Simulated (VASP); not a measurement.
# K3AlO2 (P6/mmm) in VASP: a series of runs

K3AlO2 is run at these levels: PBE; tasks: single point.

Everything below comes from runs of VASP 6.6.1. Logs are shortened: lines on timing, memory, paths and dates and some standing lists are left out, and cuts for length are marked.

### Step 1. The cell of the first run

Symmetry: P6/mmm, No. 191, hexagonal system. Conventional cell: a = 6.248 Å, b = 6.248 Å, c = 4.063 Å, α = 90.00°, β = 90.00°, γ = 120.00°. Within 3.8 Å of K (site symmetry mmm) lie 4 O at 2.72 Å and 4 K at 3.12 Å and 4 Al at 3.73 Å. Al (site symmetry 6/mmm) has 6 O at 3.61 Å and 12 K at 3.73 Å and 2 Al at 4.06 Å within 4.7 Å. O (site symmetry -6m2) has 6 K at 2.72 Å and 3 Al at 3.61 Å and 3 O at 3.61 Å within 3.7 Å.

The cell was generated, and may not be a known phase.

### Step 2. Single point, PBE

File INCAR:

```
  PREC = Accurate
  ENCUT = 600
  EDIFF = 1E-6
  ISMEAR = 0
  SIGMA = 0.1
  LREAL = False
  LASPH = True
  NELM = 120
  ALGO = Normal
  ISIF = 2
  LWAVE = False
  LCHARG = False
  GGA = PE
  NBANDS = 30
  GGA_COMPAT = False
```

File KPOINTS:

```
Automatic mesh
0
Gamma
  3 3 4
```

File POSCAR:

```
K3AlO2
1.0
    6.2480776400      0.0000000000      0.0000000000
   -3.1240388200      5.4109939700      0.0000000000
    0.0000000000      0.0000000000      4.0626602400
K Al O
3 1 2
Direct
    0.5000000000      0.0000000000      0.5000000000
    0.0000000000      0.5000000000      0.5000000000
    0.5000000000      0.5000000000      0.5000000000
    0.0000000000      0.0000000000      0.0000000000
    0.6666666700      0.3333333300      0.0000000000
    0.3333333300      0.6666666700      0.0000000000
```

Potentials or basis: VASP PAW PBE potentials, release 64 (K_sv, Al, O).

The run is started by

```console
$ cat potpaw_PBE.64/K_sv/POTCAR potpaw_PBE.64/Al/POTCAR potpaw_PBE.64/O/POTCAR > POTCAR
$ mpirun -np 1 vasp_std > vasp.out
```

OUTCAR:

```text
PREC = Accurate
   ENCUT = 600
   EDIFF = 1E-6
   ISMEAR = 0
   LREAL = False
   LASPH = True
   NELM = 120
   ISIF = 2
   GGA = PE

 ion  position               nearest neighbor table
   1  0.500  0.000  0.500-   5 2.72   6 2.72   5 2.72   6 2.72   2 3.12   3 3.12   3 3.12   2 3.12

   2  0.000  0.500  0.500-   5 2.72   6 2.72   5 2.72   6 2.72   3 3.12   3 3.12   1 3.12   1 3.12

   3  0.500  0.500  0.500-   5 2.72   6 2.72   5 2.72   6 2.72   2 3.12   2 3.12   1 3.12   1 3.12

   4  0.000  0.000  0.000-
   5  0.667  0.333  0.000-   2 2.72   2 2.72   1 2.72   1 2.72   3 2.72   3 2.72
   6  0.333  0.667  0.000-   2 2.72   2 2.72   1 2.72   1 2.72   3 2.72   3 2.72

  LATTYP: Found a hexagonal cell.
 ALAT       =     6.2480776400
 C/A-ratio  =     0.6502256332

  Lattice vectors:

 A1 = (   6.2480776400,   0.0000000000,   0.0000000000)
 A2 = (  -3.1240388200,   5.4109939700,   0.0000000000)
 A3 = (   0.0000000000,   0.0000000000,   4.0626602400)

Analysis of symmetry for initial positions (statically):
=====================================================================
 Subroutine PRICEL returns:
 Original cell was already a primitive cell.

 Routine SETGRP: Setting up the symmetry group for a
 hexagonal supercell.

 Subroutine GETGRP returns: Found 24 space group operations
 (whereof 24 operations were pure point group operations)
 out of a pool of 24 trial point group operations.

The static configuration has the point symmetry D_6h.

Analysis of symmetry for dynamics (positions and initial velocities):
=====================================================================
 Subroutine PRICEL returns:
 Original cell was already a primitive cell.

 Routine SETGRP: Setting up the symmetry group for a
 hexagonal supercell.

 Subroutine GETGRP returns: Found 24 space group operations
 (whereof 24 operations were pure point group operations)
 out of a pool of 24 trial point group operations.

The dynamic configuration has the point symmetry D_6h.

 Subroutine INISYM returns: Found 24 space group operations
 (whereof 24 operations are pure point group operations),
 and found     1 'primitive' translations

----------------------------------------------------------------------------------------

                                     Primitive cell

  volume of cell :     137.3517

  direct lattice vectors                    reciprocal lattice vectors
     6.248077640  0.000000000  0.000000000     0.160049228  0.092404464  0.000000000
    -3.124038820  5.410993970  0.000000000     0.000000000  0.184808929  0.000000000
     0.000000000  0.000000000  4.062660240     0.000000000  0.000000000  0.246144137

  length of vectors
     6.248077640  6.248077648  4.062660240     0.184808929  0.184808929  0.246144137

  position of ions in fractional coordinates (direct lattice)
     0.500000000  0.000000000  0.500000000
     0.000000000  0.500000000  0.500000000
     0.500000000  0.500000000  0.500000000
     0.000000000  0.000000000  0.000000000
     0.666666670  0.333333330  0.000000000
     0.333333330  0.666666670  0.000000000

  ion indices of the primitive-cell ions
   primitive index   ion index
                 1           1
                 2           2
                 3           3
                 4           4
                 5           5
                 6           6

----------------------------------------------------------------------------------------

 KPOINTS: Automatic mesh

Automatic generation of k-mesh.
 Grid dimensions read from file:
 generate k-points for:    3    3    4

 Generating k-lattice:

  Cartesian coordinates                     Fractional coordinates (reciprocal lattice)
     0.053349743  0.030801488  0.000000000     0.333333333  0.000000000  0.000000000
     0.000000000  0.061602976  0.000000000     0.000000000  0.333333333  0.000000000
     0.000000000  0.000000000  0.061536034     0.000000000  0.000000000  0.250000000

  Length of vectors
     0.061602976  0.061602976  0.061536034

  Shift w.r.t. Gamma in fractional coordinates (k-lattice)
     0.000000000  0.000000000  0.000000000

 Subroutine IBZKPT returns following result:
 ===========================================

 Found      9 irreducible k-points:

 Following reciprocal coordinates:
            Coordinates               Weight
  0.000000  0.000000  0.000000      1.000000
  0.333333  0.000000  0.000000      6.000000
  0.333333  0.333333  0.000000      2.000000
  0.000000  0.000000  0.250000      2.000000
  0.333333  0.000000  0.250000     12.000000
  0.333333  0.333333  0.250000      4.000000
  0.000000  0.000000  0.500000      1.000000
  0.333333  0.000000  0.500000      6.000000
  0.333333  0.333333  0.500000      2.000000
   k-points           NKPTS =      9   k-points in BZ     NKDIM =      9   number of bands    NBANDS=     30
   number of dos      NEDOS =    301   number of ions     NIONS =      6
   total plane-waves  NPLWV =  80000
   dimension x,y,z NGX =    50 NGY =   50 NGZ =   32
   dimension x,y,z NGXF=   100 NGYF=  100 NGZF=   64
   ions per type =               3   1   2
   NGX,Y,Z   is equivalent  to a cutoff of  13.30, 13.30, 13.09 a.u.
   NGXF,Y,Z  is equivalent  to a cutoff of  26.61, 26.61, 26.19 a.u.
 SYSTEM =  unknown system
   PREC   = accura    normal or accurate (medium, high low for compatibility)
   ISTART =      0    job   : 0-new  1-cont  2-samecut
   ICHARG =      2    charge: 1-file 2-atom 10-const
   ISPIN  =      1    spin polarized calculation?
   LNONCOLLINEAR =      F non collinear calculations
   LSORBIT =      F    spin-orbit coupling
   LASPH  =      T    aspherical Exc in radial PAW
   ENCUT  =  600.0 eV  44.10 Ry    6.64 a.u.  12.48 12.48  8.11*2*pi/ulx,y,z
   NELM   =    120;   NELMIN=  2; NELMDL= -5     # of ELM steps
   EDIFF  = 0.1E-05   stopping-criterion for ELM
   LREAL  =      F    real-space projection
   EDIFFG = 0.1E-04   stopping-criterion for IOM
   NSW    =      0    number of steps for IOM
   IBRION =     -1    ionic relax: 0-MD 1-quasi-New 2-CG
   NFREE  =      0    steps in history (QN), initial steepest desc. (CG)
   ISIF   =      2    stress and relaxation
   ISYM   =      2    0-nonsym 1-usesym 2-fastsym
   POTIM  = 0.5000    time-step for ionic-motion
   TEBEG  =    0.0;   TEEND  =   0.0 temperature during run
   PSTRESS=    0.0 pullay stress
   NELECT =      42.0000    total number of electrons
   NUPDOWN=      -1.0000    fix difference up-down
   EMIN   =  10.00;   EMAX   =-10.00  energy-range for DOS
   EFERMI =   0.00;   METHOD = LEGACY
   ISMEAR =     0;   SIGMA  =   0.10  broadening in eV -4-tet -1-fermi 0-gaus
   EFERMI_NEDOS =   21; number of points for ismear=-14 and -15
   IALGO  =     38    algorithm
   IMIX   =      4    mixing-type and parameters
     AMIX     =   0.40;   BMIX     =  1.00
     AMIX_MAG =   1.60;   BMIX_MAG =  1.00
  volume/ion in A,a.u.               =      22.89       154.48
  Fermi-wavevector in a.u.,A,eV,Ry     =   1.102927  2.084229 16.550767  1.216447
  Thomas-Fermi vector in A             =   2.239377
   LORBIT       =      0    0 simple, 1 ext, 2 COOP (PROOUT), +10 PAW based schemes
   GGA     = PE    functional components
   LHFCALC =     F    Hartree Fock is set to
   AEXX    =    0.0000 exact exchange contribution
   IVDW    =     0    specifies the selected vdW correction
   LEPSILON=     F    determine dielectric tensor
   LRPA    =     F    only Hartree local field effects (RPA)
 non-spin polarized calculation
 Gauss-broadening in eV      SIGMA  =   0.10
  energy-cutoff  :      600.00
  volume of cell :      137.35
 maximum number of plane-waves:      4624
 NGX is ok and might be reduce to    50

 number of electron      42.0000003 magnetization

 Free energy of the ion-electron system (eV)
  ---------------------------------------------------
  ext. energy  EPLUGINS =         0.00000000
  ---------------------------------------------------
  free energy    TOTEN  =       -19.02533376 eV

  energy without entropy =      -18.98583021  energy(sigma->0) =      -19.00558199

 E-fermi :   0.4926     XC(G=0):  -8.4421

 val. band max:        0.4707229804   @ k =   0.3333   0.3333   0.2500
 cond. band min:       0.5204912587   @ k =   0.0000   0.0000   0.5000
 fundamental gap:      0.0497682783
 Fermi energy:         0.4925526791

 k-point     1 :       0.0000    0.0000    0.0000
  band No.  band energies     occupation
      1     -28.6330      2.00000
      2     -28.3838      2.00000
      3     -28.3838      2.00000
      4     -14.7028      2.00000
      5     -14.2699      2.00000
      6     -12.5975      2.00000
[... 22 lines left out ...]
     29       6.8621      0.00000
     30       7.2594      0.00000

 k-point     2 :       0.3333    0.0000    0.0000
  band No.  band energies     occupation
      1     -28.5818      2.00000
      2     -28.4382      2.00000
      3     -28.3842      2.00000
      4     -14.5887      2.00000
      5     -14.3382      2.00000
      6     -12.5635      2.00000
[... 22 lines left out ...]
     29       7.6512      0.00000
     30       7.7322      0.00000

 k-point     3 :       0.3333    0.3333    0.0000
  band No.  band energies     occupation
      1     -28.5107      2.00000
      2     -28.5107      2.00000
      3     -28.3846      2.00000
      4     -14.4517      2.00000
      5     -14.4517      2.00000
      6     -12.4781      2.00000
[... 22 lines left out ...]
     29       7.6597      0.00000
     30       7.6897      0.00000

 k-point     4 :       0.0000    0.0000    0.2500
  band No.  band energies     occupation
      1     -28.6250      2.00000
      2     -28.3793      2.00000
      3     -28.3793      2.00000
      4     -14.5086      2.00000
      5     -14.4981      2.00000
      6     -12.5798      2.00000
[... 22 lines left out ...]
     29       6.8071      0.00000
     30       7.4841      0.00000

 k-point     5 :       0.3333    0.0000    0.2500
  band No.  band energies     occupation
      1     -28.5745      2.00000
      2     -28.4329      2.00000
      3     -28.3797      2.00000
      4     -14.4810      2.00000
      5     -14.4687      2.00000
      6     -12.5998      2.00000
[... 22 lines left out ...]
     29       7.5556      0.00000
     30       7.7878      0.00000

 k-point     6 :       0.3333    0.3333    0.2500
  band No.  band energies     occupation
      1     -28.5044      2.00000
      2     -28.5044      2.00000
      3     -28.3800      2.00000
      4     -14.4607      2.00000
      5     -14.4607      2.00000
      6     -12.4593      2.00000
[... 22 lines left out ...]
     29       7.6189      0.00000
     30       8.2052      0.00000

 k-point     7 :       0.0000    0.0000    0.5000
  band No.  band energies     occupation
      1     -28.6170      2.00000
      2     -28.3748      2.00000
      3     -28.3748      2.00000
      4     -14.7087      2.00000
      5     -14.2033      2.00000
      6     -12.9752      2.00000
[... 22 lines left out ...]
     29       7.2296      0.00000
     30       8.4190      0.00000

 k-point     8 :       0.3333    0.0000    0.5000
  band No.  band energies     occupation
      1     -28.5672      2.00000
      2     -28.4276      2.00000
      3     -28.3751      2.00000
      4     -14.6134      2.00000
      5     -14.3246      2.00000
      6     -12.7548      2.00000
[... 22 lines left out ...]
     29       7.8474      0.00000
     30       7.9609      0.00000

 k-point     9 :       0.3333    0.3333    0.5000
  band No.  band energies     occupation
      1     -28.4980      2.00000
      2     -28.4980      2.00000
      3     -28.3755      2.00000
      4     -14.4752      2.00000
      5     -14.4752      2.00000
      6     -12.4399      2.00000
[... 22 lines left out ...]
     29       7.5766      0.00000
     30       8.2272      0.00000

------------------------ aborting loop because EDIFF is reached ----------------------------------------

  FORCE on cell =-STRESS in cart. coord.  units (eV):
  Direction    XX          YY          ZZ          XY          YZ          ZX
  --------------------------------------------------------------------------------------
  -------------------------------------------------------------------------------------
  Total        1.8347246      1.8347247     -4.5335761      0.0000000      0.0000000      0.0000000
  in kB       21.4016623     21.4016623    -52.8831748      0.0000000      0.0000000      0.0000000
  external PRESSURE =      -3.3599500 kB  Pullay stress =       0.0000000 kB

 VOLUME and BASIS-vectors are now :
 -----------------------------------------------------------------------------
  energy-cutoff  :      600.00
  volume of cell :      137.35
      direct lattice vectors                 reciprocal lattice vectors
     6.248077640  0.000000000  0.000000000     0.160049228  0.092404464  0.000000000
    -3.124038820  5.410993970  0.000000000     0.000000000  0.184808929  0.000000000
     0.000000000  0.000000000  4.062660240     0.000000000  0.000000000  0.246144137

 POSITION                                       TOTAL-FORCE (eV/Angst)
 -----------------------------------------------------------------------------------
      3.12404      0.00000      2.03133         0.000000      0.000000     -0.000000
     -1.56202      2.70550      2.03133         0.000000      0.000000     -0.000000
      1.56202      2.70550      2.03133         0.000000      0.000000     -0.000000
      0.00000      0.00000      0.00000         0.000000      0.000000     -0.000000
      3.12404      1.80366      0.00000        -0.000000      0.000000      0.000000
     -0.00000      3.60733      0.00000         0.000000      0.000000     -0.000000
 -----------------------------------------------------------------------------------
    total drift:                               -0.000000      0.000000      0.000000

  FREE ENERGIE OF THE ION-ELECTRON SYSTEM (eV)
  ---------------------------------------------------
  free  energy   TOTEN  =       -19.0253337578 eV

  energy  without entropy=      -18.9858302126  energy(sigma->0) =      -19.00558199
```

It took 66 s on 1 thread of Intel Xeon 8481C, shared host; peak memory 0.28 GiB.

Results:

* Free energy: -19.0253 eV
* Pressure: -0.3 GPa
* Band gap on the k mesh: zero (bands 21 and 22 overlap by 0.21 eV)

Stress tensor (GPa, compression positive):
```
 2.14  0.00  0.00
 0.00  2.14  0.00
 0.00  0.00 -5.29
```

Caveat: the k points lie up to 0.39 Å⁻¹ apart.

### Step 3. Single point, PBE, collinear spin, ferromagnetic start

File INCAR:

```
  PREC = Accurate
  ENCUT = 600
  EDIFF = 1E-6
  ISMEAR = 0
  SIGMA = 0.1
  LREAL = False
  LASPH = True
  NELM = 200
  ALGO = Normal
  ISIF = 2
  LWAVE = False
  LCHARG = True
  ISPIN = 2
  MAGMOM = 0 0 0 0 1 1
  LORBIT = 11
  GGA = PE
  LELF = True
  LVHAR = True
  NBANDS = 34
  GGA_COMPAT = False
```

KPOINTS is that of step 2.

POSCAR is that of step 2.

Potentials or basis: VASP PAW PBE potentials, release 64 (K_sv, Al, O).

The run is started by

```console
$ cat potpaw_PBE.64/K_sv/POTCAR potpaw_PBE.64/Al/POTCAR potpaw_PBE.64/O/POTCAR > POTCAR
$ mpirun -np 1 vasp_std > vasp.out
```

Run time: 2.6 min. Hardware: 1 thread of Intel Xeon 8481C, shared host; peak memory 0.37 GiB.

The run converged. Its results:

```yaml
Free_energy: -19.0635 eV
Pressure: -0.2 GPa
Net_moment: -0.50 μB per cell
Site_moments: K +0.00; Al +0.02; O -0.26 μB
Valence_electrons_inside_the_program's_atomic_spheres: K 7.61; Al 0.73; O 4.83
```

Stress tensor (GPa, compression positive):
```
 2.17  0.00  0.00
 0.00  2.17  0.00
 0.00  0.00 -4.98
```

Levels at points of the mesh, in eV from the Fermi level:
Spin up:
```
           k point  band 17  band 18  band 19  band 20  band 21  band 22  band 23  band 24  band 25  band 26
(0.00, 0.00, 0.00)    -0.86    -0.79    -0.33    -0.33    -0.01     1.90     1.90     3.38     4.67     5.31
(0.00, 0.00, 0.50)    -0.69    -0.69    -0.68    -0.27    -0.27    -0.01     2.19     2.19     5.64     5.64
```
Spin down:
```tsv
k point	band 18	band 19	band 20	band 21	band 22	band 23	band 24	band 25
(0.00, 0.00, 0.00)	-1.00	-0.72	-0.72	-0.24	1.87	1.87	3.45	4.71
(0.00, 0.00, 0.50)	-1.06	-0.76	-0.76	-0.74	-0.24	2.18	2.18	5.71
```

Caveat: the k points lie up to 0.39 Å⁻¹ apart; a moment this small can come from the mesh or the smearing.

The gap in the log of VASP goes by the Fermi energy; the results here count the filled bands.